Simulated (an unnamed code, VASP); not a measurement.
**Two plane-wave programs on CeO2**

```xyz
3
Lattice="0.0000 2.7186 2.7186 2.7186 0.0000 2.7186 2.7186 2.7186 0.0000" Properties=species:S:1:pos:R:3 pbc="T T T"
Ce    0.0000    0.0000    0.0000
O     1.3593    1.3593    1.3593
O     4.0780    4.0780    4.0780
```

Alike in both runs: task single point; functional HSE06; k mesh 6 × 6 × 6; no spin polarisation.

|  | VASP | unnamed code |
| --- | --- | --- |
| version | VASP 6.6.1 | unnamed code |
| potentials or method | VASP PAW PBE potentials, release 64 (Ce, O) | plane waves, PAW |
| plane-wave cutoff (eV) | 520 | 420 |
| occupations | gaussian, width 0.01 eV | fixed |
| valence electrons in the cell | 24 | 24 |

The unnamed code gave:

```
gap on the k mesh at the Fermi level (eV) : 3.66
pressure (GPa)                            : -4.7
```

Problem. What did VASP give for the same quantities?

Solution. gap on the k mesh at the Fermi level (eV): 3.61; pressure (GPa): -4.7.

The unnamed code's warnings: stress exchange threshold loose, stress scf threshold loose.

Neither program's run includes spin-orbit coupling.

Time and hardware:

|  | VASP | unnamed code |
| --- | --- | --- |
| wall time | not given | 76 s |
| run on | 1 core | 2 threads |
| processor | AMD EPYC 9R45 (Zen 5) | AMD EPYC 7R13 (Zen 3) |
| GPUs | none | 1 NVIDIA H100 GPU |
| launch command | `mpirun -np 1 vasp_std > vasp.out` | not recorded |

Each time is that of a single run on a host shared with other jobs, which can slow it. A run may also have computed things that aren't shown. The unnamed code was a development build. These times show the scale of the cost.
